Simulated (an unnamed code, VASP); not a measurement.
**One calculation of Cu, two programs**

Contents of POSCAR:

```
Cu
1.0
    0.0000000000      1.7532750000      1.8346125000
    1.7532750000      0.0000000000      1.8346125000
    1.7532750000      1.7532750000      0.0000000000
Cu
1
Direct
    0.0000000000      0.0000000000      0.0000000000
```

The input INCAR.step1:

```
PREC = Accurate ; ENCUT = 520
ISMEAR = 0 ; SIGMA = 0.15
LREAL = F ; LASPH = T
NELM = 80 ; NBANDS = 12
GGA = PE ; ALGO = Normal
EDIFF = 1E-4 ; LWAVE = T
LCHARG = F
```

File INCAR.step2:

```
PREC = Accurate ; ENCUT = 520
EDIFF = 1E-6 ; ISMEAR = 0
SIGMA = 0.15 ; LREAL = F
LASPH = T ; NELM = 80
ALGO = Normal ; ISIF = 2
LWAVE = F ; LCHARG = F
METAGGA = R2SCAN ; LMIXTAU = T
NBANDS = 12 ; ISTART = 1
```

The input KPOINTS:

```
Automatic mesh
0
Gamma
  22 22 22
```

Input for the unnamed code:

```yaml
crystal:
  lattice:
    - [0.0, 1.753275, 1.8346125]
    - [1.753275, 0.0, 1.8346125]
    - [1.753275, 1.753275, 0.0]
  atoms:
    - { symbol: Cu, position: [0.0, 0.0, 0.0] }
basis:
  ecutwfc: 500
kpoints:
  mp_grid: { grid: [22, 22, 22] }
hamiltonian:
  xc: r2scan
scf:
  occupations: { method: gaussian, width: 0.15 }
output:
  forces: true
  stress: true
  eigenvalues: true
```

Change from the starting cell: strain -0.030 along x and y, +0.015 along z, atoms carried along.

Alike in both runs: task single point; functional r2SCAN; k mesh 22 × 22 × 22; occupations gaussian, width 0.15 eV; no spin polarisation.

|  | VASP | unnamed code |
| --- | --- | --- |
| version | VASP 6.6.1 | unnamed code |
| potentials or method | VASP PAW PBE potentials, release 64 (Cu) | scalar-relativistic, plane waves, PAW |
| plane-wave cutoff (eV) | 520 | 500 |
| valence electrons in the cell | 11 | 19 |

VASP gave:

| Item | Value |
| --- | --- |
| gap on the k mesh at the Fermi level (eV) | none |
| pressure (GPa) | 3.1 |
| traceless stress, the component that is largest in VASP (GPa) | -2.23 |

Task: Which values does the unnamed code return?

Result: gap on the k mesh at the Fermi level (eV): none; pressure (GPa): 2.5; traceless stress, the component that is largest in VASP (GPa): -2.22.

VASP's potentials were made for PBE, not for r2SCAN. A gap of «none» marks a metal or a gap that the smearing closes. VASP's potentials hold 11 valence electrons a cell and the unnamed code's 19, so a difference there can come from the potentials and not from the codes.

Time and hardware:

|  | unnamed code | VASP |
| --- | --- | --- |
| wall time | 31 s | not given |
| run on | 1 thread | 1 core |
| processor | Intel Xeon at 2.5 GHz (Skylake/Cascade Lake) | Intel Xeon 8259CL |
| launch command | `dft run input.yaml --threads 1 --pin off --max-ram 2560MiB --backend cpu --events-out ev --progress --plain --runs-dir out` | `mpirun -np 1 vasp_std > vasp.out` |

Each time is that of a single run on a host shared with other jobs, which can slow it. A time includes anything else that the run computed. The unnamed code was a development build.
